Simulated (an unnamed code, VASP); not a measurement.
**One calculation of BaS, two programs**

Contents of POSCAR:

```
BaS
1.0
   -0.0066377115      3.2051581624      3.2051581624
    3.2051581624     -0.0066377115      3.2051581624
    3.2051581624      3.2051581624     -0.0066377115
Ba S
1 1
Direct
    0.0000000000      0.0000000000      0.0000000000
    0.5000000000      0.5000000000      0.5000000000
```

File INCAR.step1:

```
ALGO     = Normal         # electronic algorithm
EDIFF    = 1E-5           # SCF threshold, eV
ENCUT    = 520            # plane-wave cutoff, eV
GGA      = PE             # functional
ISIF     = 2              # what is computed and relaxed
ISMEAR   = 0              # smearing method
KPAR     = 2            
LASPH    = True           # aspherical terms in the spheres
LCHARG   = False          # write CHGCAR
LREAL    = False          # projectors in reciprocal space
LWAVE    = True           # write WAVECAR
NBANDS   = 15             # bands
NELM     = 60             # most SCF steps
PREC     = Accurate       # precision mode
SIGMA    = 0.01           # smearing width, eV
```

The input INCAR.step2:

```
ALGO     = Normal         # electronic algorithm
EDIFF    = 1E-7           # SCF threshold, eV
ENCUT    = 520            # plane-wave cutoff, eV
GGA      = PE             # functional
HFSCREEN = 0.2079         # screening, 1/A
ISIF     = 2              # what is computed and relaxed
ISMEAR   = 0              # smearing method
ISTART   = 1            
KPAR     = 2            
LASPH    = True           # aspherical terms in the spheres
LCHARG   = False          # write CHGCAR
LHFCALC  = True           # exact exchange
LREAL    = False          # projectors in reciprocal space
LWAVE    = False          # write WAVECAR
NBANDS   = 15             # bands
NELM     = 60             # most SCF steps
PREC     = Accurate       # precision mode
PRECFOCK = Normal       
SIGMA    = 0.01           # smearing width, eV
```

KPOINTS

```
k-points
0
Gamma
  6 6 6
```

Input for the unnamed code:

```yaml
crystal:
  lattice:
    - [-0.0066377115, 3.2051581624, 3.2051581624]
    - [3.2051581624, -0.0066377115, 3.2051581624]
    - [3.2051581624, 3.2051581624, -0.0066377115]
  atoms:
    - { symbol: Ba, position: [0.0, 0.0, 0.0] }
    - { symbol: S, position: [0.5, 0.5, 0.5] }
kpoints:
  mp_grid: { grid: [6, 6, 6] }
  band_path:
    path:
      - [0.0, 0.0, 0.0]
      - [0.5, 0.0, 0.5]
      - [0.625, 0.25, 0.625]
      - [0.375, 0.375, 0.75]
      - [0.5, 0.5, 0.5]
      - [0.5, 0.25, 0.75]
      - [0.0, 0.5, 0.5]
    npoints: 1
hamiltonian:
  xc: hse06
scf:
  occupations: { method: fixed }
  n_extra_bands: 4
output:
  forces: true
  stress: true
  eigenvalues: true
  write_density: true
  write_potential: true
  elf: true
  volumetric_format: npy
```

Change from the starting cell: shear_111 strain -0.3%.

Alike in both runs: task single point; functional HSE06; k mesh 6 × 6 × 6; no spin polarisation.

|  | VASP | unnamed code |
| --- | --- | --- |
| version | VASP 6.6.1 | unnamed code |
| potentials or method | VASP PAW PBE potentials, release 64 (Ba_sv, S) | plane waves, PAW |
| plane-wave cutoff (eV) | 520 | 420 |
| occupations | gaussian, width 0.01 eV | fixed |
| valence electrons in the cell | 16 | 16 |

|  | VASP | unnamed code | unnamed code less VASP |
| --- | --- | --- | --- |
| gap on the k mesh at the Fermi level (eV) | 3.04 | 3.13 | +0.091 |
| pressure (GPa) | 0.3 | -0.2 | -0.51 |

The unnamed code's warnings: stress exchange threshold loose, stress scf threshold loose.

Spin-orbit coupling is off throughout.

Run times:

- unnamed code: 55 s of wall time on 4 threads (processor not recorded), started by `dft run input.yaml --threads 4 --pin off --max-ram 3686MiB --backend cpu --events-out ev --progress --plain --runs-dir out`.

Each run was timed once on a host shared with other jobs, which can slow it. A time includes anything else that the run computed. The unnamed code was a development build.
